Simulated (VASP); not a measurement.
Input of a VASP 6.6.1 run:

POSCAR

```
Cu3TeSe3Br
1.0
    3.8459630000      2.2204700000      3.6228650000
   -3.8459630000      2.2204700000      3.6228650000
    0.0000000000     -4.4409400000      3.6228650000
Te Br Se Cu
1 1 3 3
Direct
    0.2500000000      0.2500000000      0.2500000000
    0.5705000000      0.5705000000      0.5705000000
    0.9743700000      0.4656200000      0.9743700000
    0.9743700000      0.9743700000      0.4656200000
    0.4656200000      0.9743700000      0.9743700000
    0.7698400000      0.1981100000      0.7698400000
    0.7698400000      0.7698400000      0.1981100000
    0.1981100000      0.7698400000      0.7698400000
```

The input INCAR.step1:

```
PREC     = Accurate       # precision mode
ENCUT    = 520            # plane-wave cutoff, eV
EDIFF    = 1E-5           # SCF threshold, eV
ISMEAR   = -1             # smearing method
SIGMA    = 0.0333         # smearing width, eV
LREAL    = False          # projectors in reciprocal space
LASPH    = True           # aspherical terms in the spheres
NELM     = 120            # most SCF steps
ALGO     = Normal         # electronic algorithm
ISIF     = 2              # what is computed and relaxed
LWAVE    = True           # write WAVECAR
GGA      = PE             # functional
NBANDS   = 42             # bands
GGA_COMPAT= False
```

File INCAR.step2:

```
PREC     = Accurate       # precision mode
ENCUT    = 520            # plane-wave cutoff, eV
EDIFF    = 1E-6           # SCF threshold, eV
ISMEAR   = -1             # smearing method
SIGMA    = 0.0333         # smearing width, eV
LREAL    = False          # projectors in reciprocal space
LASPH    = True           # aspherical terms in the spheres
NELM     = 120            # most SCF steps
ALGO     = Normal         # electronic algorithm
ISIF     = 2              # what is computed and relaxed
LWAVE    = False          # write WAVECAR
LCHARG   = True           # write CHGCAR
GGA      = PE             # functional
LHFCALC  = True           # exact exchange
HFSCREEN = 0.2079         # screening, 1/A
PRECFOCK = Normal       
LELF     = True           # ELF
LVHAR    = True         
ISTART   = 1            
NBANDS   = 42             # bands
GGA_COMPAT= False
```

KPOINTS

```
Automatic mesh
0
Gamma
  2 2 2
```

Potentials or basis: VASP PAW PBE potentials, release 64 (Te, Br, Se, Cu).

Launch:

```sh
$ cat potpaw_PBE.64/Te/POTCAR potpaw_PBE.64/Br/POTCAR potpaw_PBE.64/Se/POTCAR potpaw_PBE.64/Cu/POTCAR > POTCAR
$ cp INCAR.step1 INCAR
$ mpirun -np 1 vasp_std > vasp.out
$ cp INCAR.step2 INCAR
$ mpirun -np 1 vasp_std > vasp.out
```

(1) What does it give for the largest force?

(2) What does it give for the pressure?

(3) Predict the band gap on the k mesh.

Answers

(1) 0.565 eV/Å.

(2) 1.9 GPa.

(3) 1.94 eV (least direct gap 2.00 eV).

Caveat: the k points lie up to 0.55 Å⁻¹ apart; the PAW data sets were made with another functional, which shifts forces and pressure a little; spin-orbit coupling is left out, which moves the levels of the heavy elements.

Run time: the HSE06 single point behind this (8 atoms in its input) took 21 min on one MPI rank of AMD EPYC 7R13 (Zen 3). The host was shared with other jobs.
